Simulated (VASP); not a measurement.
# Al36H in VASP: single point with PBE+D3(BJ)

Aim: the single point of Al36H with PBE+D3(BJ).

Everything below comes from runs of VASP 6.6.1. Logs are shortened: lines on timing, memory, paths and dates and some standing lists are left out, and cuts for length are marked.

## Step 1: The cell of the first run

The cell holds a slab with vacuum, 37 atoms: a = 5.629 Å, b = 5.629 Å, c = 35.907 Å, α = 90.00°, β = 90.00°, γ = 120.00°.

## Step 2: Single point, PBE+D3(BJ)

INCAR

```
SYSTEM = Al36H
ALGO     = Normal         ! electronic algorithm
DIPOL    = 0.5 0.5 0.378
EDIFF    = 1E-6           ! SCF threshold, eV
ENCUT    = 520            ! plane-wave cutoff, eV
GGA      = PE             ! functional
IDIPOL   = 3            
ISIF     = 2              ! what is computed and relaxed
ISMEAR   = 0              ! smearing method
IVDW     = 12             ! dispersion correction
LASPH    = .True.         ! aspherical terms in the spheres
LCHARG   = .False.        ! write CHGCAR
LDIPOL   = .True.       
LREAL    = Auto         
LWAVE    = .False.        ! write WAVECAR
NBANDS   = 78             ! bands
NELM     = 80             ! most SCF steps
PREC     = Accurate       ! precision mode
SIGMA    = 0.1            ! smearing width, eV
```

KPOINTS

```
k-points
0
Gamma
  6 6 1
  0 0 0
```

POSCAR

```
Al36H
1.0
    5.6288445219      0.0000000000      0.0000000000
   -2.8144222609      4.8747223499      0.0000000000
    0.0000000000      0.0000000000     35.9073562080
Al H
36 1
Direct
    0.1666666667      0.3333333333      0.1113977865
    0.1666666667      0.8333333333      0.1113977865
    0.6666666667      0.3333333333      0.1113977865
    0.6666666667      0.8333333333      0.1113977865
    0.0000000000      0.0000000000      0.1757372983
    0.0000000000      0.5000000000      0.1757372983
    0.5000000000      0.0000000000      0.1757372983
    0.5000000000      0.5000000000      0.1757372983
    0.3333333333      0.1666666667      0.2400768102
    0.3333333333      0.6666666667      0.2400768102
    0.8333333333      0.1666666667      0.2400768102
    0.8333333333      0.6666666667      0.2400768102
    0.0000000000      0.0000000000      0.3044163221
    0.0000000000      0.5000000000      0.3044163221
    0.5000000000      0.0000000000      0.3044163221
    0.5000000000      0.5000000000      0.3044163221
    0.1666666667      0.3333333333      0.3682539347
    0.1666666667      0.8333333333      0.3682539347
    0.6666666667      0.3333333333      0.3682539347
    0.6666666667      0.8333333333      0.3682539347
    0.0000000000      0.0000000000      0.4320699059
    0.0000000000      0.5000000000      0.4320699059
    0.5000000000      0.0000000000      0.4320699059
    0.5000000000      0.5000000000      0.4320699059
    0.3333333333      0.1666666667      0.4967844642
    0.3333333333      0.6666666667      0.4967844642
    0.8333333333      0.1666666667      0.4967844642
    0.8333333333      0.6666666667      0.4967844642
    0.0000000000      0.0000000000      0.5611166564
    0.0000000000      0.5000000000      0.5611166564
    0.5000000000      0.0000000000      0.5611166564
    0.5000000000      0.5000000000      0.5611166564
    0.1666666667      0.3333333333      0.6268174153
    0.1666666667      0.8333333333      0.6268174153
    0.6666666667      0.3333333333      0.6268174153
    0.6666666667      0.8333333333      0.6268174153
    0.1666666667      0.3333333333      0.7047958658
```

Potentials or basis: VASP PAW PBE potentials, release 64 (Al, H).

Launch:

```console
$ cat potpaw_PBE.64/Al/POTCAR potpaw_PBE.64/H/POTCAR > POTCAR
$ mpirun -np 1 vasp_std > vasp.out
```

OUTCAR:

```text
SYSTEM = Al36H
   EDIFF = 1E-6
   ENCUT = 520
   GGA = PE
   ISIF = 2
   ISMEAR = 0
   IVDW = 12
   LASPH = .True.
   LREAL = Auto
   NELM = 80
   PREC = Accurate
 IVDW          = 12

 ion  position               nearest neighbor table
   1  0.167  0.333  0.111-   2 2.81   2 2.81   3 2.81   3 2.81   4 2.81   4 2.81   5 2.82   8 2.82
                             6 2.82
   2  0.167  0.833  0.111-   1 2.81   1 2.81   4 2.81   4 2.81   3 2.81   3 2.81   6 2.82   7 2.82
                             5 2.82
   3  0.667  0.333  0.111-   4 2.81   4 2.81   1 2.81   1 2.81   2 2.81   2 2.81   7 2.82   6 2.82
                             8 2.82
   4  0.667  0.833  0.111-   3 2.81   3 2.81   2 2.81   2 2.81   1 2.81   1 2.81   8 2.82   5 2.82
                             7 2.82
   5  0.000  0.000  0.176-   6 2.81   6 2.81   7 2.81   7 2.81   8 2.81   8 2.81   1 2.82   4 2.82
                             2 2.82  12 2.82   9 2.82  11 2.82
   6  0.000  0.500  0.176-   5 2.81   5 2.81   8 2.81   8 2.81   7 2.81   7 2.81   2 2.82   3 2.82
                             1 2.82  11 2.82  10 2.82  12 2.82
   7  0.500  0.000  0.176-   8 2.81   8 2.81   5 2.81   5 2.81   6 2.81   6 2.81   3 2.82   2 2.82
                             4 2.82  10 2.82  11 2.82   9 2.82
   8  0.500  0.500  0.176-   7 2.81   7 2.81   6 2.81   6 2.81   5 2.81   5 2.81   4 2.82   1 2.82
                             3 2.82   9 2.82  12 2.82  10 2.82
   9  0.333  0.167  0.240-  10 2.81  10 2.81  11 2.81  11 2.81  12 2.81  12 2.81  16 2.82   8 2.82
[... 40 lines left out ...]
                            27 2.82  33 2.86  36 2.86  34 2.86
  30  0.000  0.500  0.561-  29 2.81  29 2.81  32 2.81  32 2.81  31 2.81  31 2.81  27 2.82  26 2.82
                            28 2.82  34 2.86  35 2.86  33 2.86
  31  0.500  0.000  0.561-  32 2.81  32 2.81  29 2.81  29 2.81  30 2.81  30 2.81  26 2.82  27 2.82
                            25 2.82  35 2.86  34 2.86  36 2.86
  32  0.500  0.500  0.561-  31 2.81  31 2.81  30 2.81  30 2.81  29 2.81  29 2.81  25 2.82  28 2.82
                            26 2.82  36 2.86  33 2.86  35 2.86
  33  0.167  0.333  0.627-  34 2.81  34 2.81  35 2.81  35 2.81  36 2.81  36 2.81  29 2.86  32 2.86
                            30 2.86
  34  0.167  0.833  0.627-  33 2.81  33 2.81  36 2.81  36 2.81  35 2.81  35 2.81  30 2.86  31 2.86
                            29 2.86
  35  0.667  0.333  0.627-  36 2.81  36 2.81  33 2.81  33 2.81  34 2.81  34 2.81  31 2.86  30 2.86
                            32 2.86
  36  0.667  0.833  0.627-  35 2.81  35 2.81  34 2.81  34 2.81  33 2.81  33 2.81  32 2.86  29 2.86
                            31 2.86
  37  0.167  0.333  0.705-

  LATTYP: Found a hexagonal cell.
 ALAT       =     5.6288445219
 C/A-ratio  =     6.3791700176

  Lattice vectors:

 A1 = (   5.6288445219,   0.0000000000,   0.0000000000)
 A2 = (  -2.8144222609,   4.8747223499,   0.0000000000)
 A3 = (   0.0000000000,   0.0000000000,  35.9073562080)

Analysis of symmetry for initial positions (statically):
=====================================================================
 Subroutine PRICEL returns:
 Original cell was already a primitive cell.

 Routine SETGRP: Setting up the symmetry group for a
 hexagonal supercell.

 Subroutine GETGRP returns: Found  6 space group operations
 (whereof  2 operations were pure point group operations)
 out of a pool of 24 trial point group operations.

The static configuration has the point symmetry C_1h.
 The point group associated with its full space group is C_3v.

Analysis of symmetry for dynamics (positions and initial velocities):
=====================================================================
 Subroutine PRICEL returns:
 Original cell was already a primitive cell.

 Routine SETGRP: Setting up the symmetry group for a
 hexagonal supercell.

 Subroutine GETGRP returns: Found  6 space group operations
 (whereof  2 operations were pure point group operations)
 out of a pool of 24 trial point group operations.

The dynamic configuration has the point symmetry C_1h.
 The point group associated with its full space group is C_3v.

 Subroutine INISYM returns: Found  6 space group operations
 (whereof  2 operations are pure point group operations),
 and found     1 'primitive' translations

----------------------------------------------------------------------------------------

                                     Primitive cell

  volume of cell :     985.2639

  direct lattice vectors                    reciprocal lattice vectors
[... 99 lines left out ...]
     0.000000000  0.000000000  0.027849447     0.000000000  0.000000000  1.000000000

  Length of vectors
     0.034189981  0.034189981  0.027849447

  Shift w.r.t. Gamma in fractional coordinates (k-lattice)
     0.000000000  0.000000000  0.000000000

 Subroutine IBZKPT returns following result:
 ===========================================

 Found      7 irreducible k-points:

 Following reciprocal coordinates:
            Coordinates               Weight
  0.000000  0.000000  0.000000      1.000000
  0.166667  0.000000  0.000000      6.000000
  0.333333  0.000000  0.000000      6.000000
  0.500000  0.000000  0.000000      3.000000
  0.166667  0.166667  0.000000      6.000000
  0.333333  0.166667  0.000000     12.000000
  0.333333  0.333333  0.000000      2.000000
   k-points           NKPTS =      7   k-points in BZ     NKDIM =      7   number of bands    NBANDS=     78
   number of dos      NEDOS =    301   number of ions     NIONS =     37
   total plane-waves  NPLWV = 476280
   dimension x,y,z NGX =    42 NGY =   42 NGZ =  270
   dimension x,y,z NGXF=    84 NGYF=   84 NGZF=  540
   ions per type =              36   1
   NGX,Y,Z   is equivalent  to a cutoff of  12.40, 12.40, 12.50 a.u.
   NGXF,Y,Z  is equivalent  to a cutoff of  24.81, 24.81, 25.00 a.u.
 SYSTEM =  Al36H
   PREC   = accura    normal or accurate (medium, high low for compatibility)
   ISTART =      0    job   : 0-new  1-cont  2-samecut
   ICHARG =      2    charge: 1-file 2-atom 10-const
   ISPIN  =      1    spin polarized calculation?
   LNONCOLLINEAR =      F non collinear calculations
   LSORBIT =      F    spin-orbit coupling
   LASPH  =      T    aspherical Exc in radial PAW
   ENCUT  =  520.0 eV  38.22 Ry    6.18 a.u.  10.47 10.47 66.76*2*pi/ulx,y,z
   NELM   =     80;   NELMIN=  2; NELMDL= -5     # of ELM steps
   EDIFF  = 0.1E-05   stopping-criterion for ELM
   LREAL  =      T    real-space projection
   EDIFFG = 0.1E-04   stopping-criterion for IOM
   NSW    =      0    number of steps for IOM
   IBRION =     -1    ionic relax: 0-MD 1-quasi-New 2-CG
   NFREE  =      0    steps in history (QN), initial steepest desc. (CG)
   ISIF   =      2    stress and relaxation
   ISYM   =      2    0-nonsym 1-usesym 2-fastsym
   POTIM  = 0.5000    time-step for ionic-motion
   TEBEG  =    0.0;   TEEND  =   0.0 temperature during run
   PSTRESS=    0.0 pullay stress
   NELECT =     109.0000    total number of electrons
   NUPDOWN=      -1.0000    fix difference up-down
   EMIN   =  10.00;   EMAX   =-10.00  energy-range for DOS
   EFERMI =   0.00;   METHOD = LEGACY
   ISMEAR =     0;   SIGMA  =   0.10  broadening in eV -4-tet -1-fermi 0-gaus
   EFERMI_NEDOS =   21; number of points for ismear=-14 and -15
   IALGO  =     38    algorithm
   IMIX   =      4    mixing-type and parameters
     AMIX     =   0.40;   BMIX     =  1.00
     AMIX_MAG =   1.60;   BMIX_MAG =  1.00
  volume/ion in A,a.u.               =      26.63       179.70
  Fermi-wavevector in a.u.,A,eV,Ry     =   0.785898  1.485132  8.403442  0.617636
  Thomas-Fermi vector in A             =   1.890327
   LORBIT       =      0    0 simple, 1 ext, 2 COOP (PROOUT), +10 PAW based schemes
   GGA     = PE    functional components
   LHFCALC =     F    Hartree Fock is set to
   AEXX    =    0.0000 exact exchange contribution
   IVDW    =    12    specifies the selected vdW correction
   LEPSILON=     F    determine dielectric tensor
   LRPA    =     F    only Hartree local field effects (RPA)
 non-spin polarized calculation
 Gauss-broadening in eV      SIGMA  =   0.10
  energy-cutoff  :      520.00
  volume of cell :      985.26
 maximum number of plane-waves:     26641
 NGX is ok and might be reduce to    42

 dipolmoment           0.000000      0.000000     -0.019030 electrons x Angstroem

 number of electron     109.0000001 magnetization

 dipolmoment           0.000000      0.000000      0.274974 electrons x Angstroem

 Free energy of the ion-electron system (eV)
  ---------------------------------------------------
  ext. energy  EPLUGINS =         0.00000000
  ---------------------------------------------------
  free energy    TOTEN  =      -132.81594741 eV

  energy without entropy =     -132.73603444  energy(sigma->0) =     -132.77599092

 E-fermi :   2.8461     XC(G=0):  -6.6382

 val. band max:        2.8440071095   @ k =   0.1667   0.0000   0.0000
 cond. band min:       2.8493920486   @ k =   0.1667   0.1667   0.0000
 fundamental gap:      0.0053849391
 Fermi energy:         2.8461274871

 k-point     1 :       0.0000    0.0000    0.0000
  band No.  band energies     occupation
      1      -8.4584      2.00000
      2      -8.1946      2.00000
      3      -7.8080      2.00000
      4      -7.2548      2.00000
      5      -6.5746      2.00000
      6      -5.7604      2.00000
[... 472 lines left out ...]
     65       5.4588      0.00000
     66       5.4601      0.00000
 [bands above 66 left out]

------------------------ aborting loop because EDIFF is reached ----------------------------------------

 vacuum level on the upper side and lower side of the slab       (xc-potential included)         0.762        -1.008

 Edisp (eV)  -11.26917

 E8    (eV) :    -5.1060

  FORCE on cell =-STRESS in cart. coord.  units (eV):
  Direction    XX          YY          ZZ          XY          YZ          ZX
  --------------------------------------------------------------------------------------
  -------------------------------------------------------------------------------------
  Total      -3.59153    -3.59153    -3.07968    -0.00000    -0.00000     0.00000
  in kB      -5.84034    -5.84034    -5.00799    -0.00000    -0.00000     0.00000
  external pressure =       -5.56 kB  Pullay stress =        0.00 kB

 VOLUME and BASIS-vectors are now :
 -----------------------------------------------------------------------------
  energy-cutoff  :      520.00
  volume of cell :      985.26
      direct lattice vectors                 reciprocal lattice vectors
     5.628844522  0.000000000  0.000000000     0.177656355  0.102569944  0.000000000
    -2.814422261  4.874722350  0.000000000     0.000000000  0.205139889  0.000000000
     0.000000000  0.000000000 35.907356208     0.000000000  0.000000000  0.027849447

 POSITION                                       TOTAL-FORCE (eV/Angst)
 -----------------------------------------------------------------------------------
      0.00000      1.62491      4.00000         0.000000     -0.000000     -0.110762
     -1.40721      4.06227      4.00000        -0.002682     -0.001548     -0.100078
      2.81442      1.62491      4.00000         0.000000      0.003097     -0.100078
      1.40721      4.06227      4.00000         0.002682     -0.001548     -0.100078
      0.00000      0.00000      6.31026         0.000000      0.048874      0.110237
     -1.40721      2.43736      6.31026         0.042326     -0.024437      0.110237
[... 29 lines left out ...]
      1.40721      4.06227     22.50736        -0.012999      0.007505      0.022913
      0.00000      1.62491     25.30736         0.000000     -0.000000     -1.325525
 -----------------------------------------------------------------------------------
    total drift:                               -0.000000      0.000000     -0.028750

  FREE ENERGIE OF THE ION-ELECTRON SYSTEM (eV)
  ---------------------------------------------------
  free  energy   TOTEN  =      -144.0851191798 eV

  energy  without entropy=     -144.0052062132  energy(sigma->0) =     -144.04516270

 vacuum level on the upper side and lower side of the slab         8.626         6.827
```

It took 59 min on 1 thread of Intel Xeon 8259CL, shared host; peak memory 1.1 GiB.

Results:

| Property | Result |
| --- | --- |
| Free energy | -144.0851 eV |
| Largest force | 1.326 eV/Å |
| Band gap on the k mesh | zero (an odd number of electrons rules out a gap without spin polarisation) |
| Dispersion energy per atom | -0.305 eV |

Forces on the atoms (eV/Å):
```
Al   0.000  0.000 -0.111
Al  -0.003 -0.002 -0.100
Al   0.000  0.003 -0.100
Al   0.003 -0.002 -0.100
Al   0.000  0.049  0.110
Al   0.042 -0.024  0.110
Al   0.000  0.000  0.137
Al  -0.042 -0.024  0.110
Al  -0.023  0.013 -0.024
Al   0.000 -0.026 -0.024
Al   0.023  0.013 -0.024
Al   0.000  0.000 -0.025
Al   0.000  0.019  0.022
Al   0.016 -0.009  0.022
Al   0.000  0.000 -0.010
Al  -0.016 -0.009  0.022
Al   0.000  0.000  0.036
Al  -0.004 -0.002 -0.008
Al   0.000  0.005 -0.008
Al   0.004 -0.002 -0.008
Al   0.000  0.036 -0.004
Al   0.031 -0.018 -0.004
Al   0.000  0.000  0.060
Al  -0.031 -0.018 -0.004
Al  -0.003  0.002 -0.024
Al   0.000 -0.004 -0.024
Al   0.003  0.002 -0.024
Al   0.000  0.000  0.029
Al   0.000 -0.012  0.007
Al  -0.011  0.006  0.007
Al   0.000  0.000 -0.042
Al   0.011  0.006  0.007
Al   0.000  0.000  1.246
Al   0.013  0.008  0.023
Al   0.000 -0.015  0.023
Al  -0.013  0.008  0.023
H    0.000  0.000 -1.326
```
